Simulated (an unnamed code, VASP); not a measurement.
Two plane-wave programs on Te2Mo

POSCAR

```
Te2Mo
1.0
    3.5182000000      0.0000000000      0.0000000000
   -1.7591000000      3.0468505756      0.0000000000
    0.0000000000      0.0000000000     13.9736000000
Te Mo
4 2
Direct
    0.3333333333      0.6666666667      0.6210000000
    0.6666666667      0.3333333333      0.1210000000
    0.3333333333      0.6666666667      0.8790000000
    0.6666666667      0.3333333333      0.3790000000
    0.3333333333      0.6666666667      0.2500000000
    0.6666666667      0.3333333333      0.7500000000
```

INCAR.step1

```
PREC = Accurate ; ENCUT = 520
ISMEAR = 0 ; SIGMA = 0.05
LREAL = False ; LASPH = True
NELM = 80 ; NBANDS = 35
GGA = PE ; ALGO = Normal
EDIFF = 1E-4 ; LWAVE = True
LCHARG = False
```

File INCAR.step2:

```
PREC = Accurate ; ENCUT = 520
EDIFF = 1E-7 ; ISMEAR = 0
SIGMA = 0.05 ; LREAL = False
LASPH = True ; NELM = 80
ALGO = Normal ; ISIF = 2
LWAVE = False ; LCHARG = False
METAGGA = R2SCAN ; LMIXTAU = True
NBANDS = 35 ; ISTART = 1
```

The input KPOINTS:

```
Automatic mesh
0
Gamma
  9 9 2
```

Input for the unnamed code:

```yaml
crystal:
  lattice:
    - [3.5182, 0.0, 0.0]
    - [-1.7591, 3.0468505756, 0.0]
    - [0.0, 0.0, 13.9736]
  atoms:
    - { symbol: Te, position: [0.3333333333, 0.6666666667, 0.621] }
    - { symbol: Te, position: [0.6666666667, 0.3333333333, 0.121] }
    - { symbol: Te, position: [0.3333333333, 0.6666666667, 0.879] }
    - { symbol: Te, position: [0.6666666667, 0.3333333333, 0.379] }
    - { symbol: Mo, position: [0.3333333333, 0.6666666667, 0.25] }
    - { symbol: Mo, position: [0.6666666667, 0.3333333333, 0.75] }
basis:
  ecutwfc: 500
  fft_grid_basis: typed
kpoints:
  mp_grid: { grid: [9, 9, 2] }
hamiltonian:
  xc: r2scan
scf:
  occupations: { method: gaussian, width: 0.05 }
output:
  forces: true
  stress: true
  eigenvalues: true
  bader: true
  write_density: true
  volumetric_format: npy
  elf: true
```

Alike in both runs: task single point; functional r2SCAN; k mesh 9 × 9 × 2; occupations gaussian, width 0.05 eV; no spin polarisation.

|  | VASP | unnamed code |
| --- | --- | --- |
| version | VASP 6.6.1 | unnamed code |
| potentials or method | VASP PAW PBE potentials, release 64 (Te, Mo_sv) | scalar-relativistic, plane waves, PAW |
| plane-wave cutoff (eV) | 520 | 500 |
| valence electrons in the cell | 52 | 92 |

|  | VASP | unnamed code | unnamed code less VASP |
| --- | --- | --- | --- |
| gap on the k mesh at the Fermi level (eV) | 0.89 | 0.89 | +0.007 |
| pressure (GPa) | 2.4 | 2.2 | -0.12 |
| traceless stress, the component that is largest in VASP (GPa) | -0.40 | -0.46 | -0.058 |
| rms of the force components (eV/Å) | 0.024 | 0.037 | +0.0124 |

VASP's potentials were made for PBE, not for r2SCAN. Atom by atom the forces differ by 0.012 eV/Å (rms over components). With one functional, cell and mesh, what is left measures potentials, basis and numerics. VASP's potentials hold 52 valence electrons a cell and the unnamed code's 92, so a difference there can come from the potentials and not from the codes.

Neither program's run includes spin-orbit coupling.

Run times:

|  | unnamed code | VASP |
| --- | --- | --- |
| wall time | 55 s | not given |
| run on | 2 threads | 1 core |
| processor | Arm Neoverse N1 | Intel Xeon 6975P-C (Granite Rapids) |
| launch command | `dft run input.yaml --threads 2 --pin off --max-ram 4096MiB --backend cpu --events-out ev --progress --plain --runs-dir out` | `mpirun -np 1 vasp_std > vasp.out` |

Each run was timed once on a shared host, so it is rough. A time includes anything else that the run computed. The unnamed code was a development build. These times show the scale of the cost.
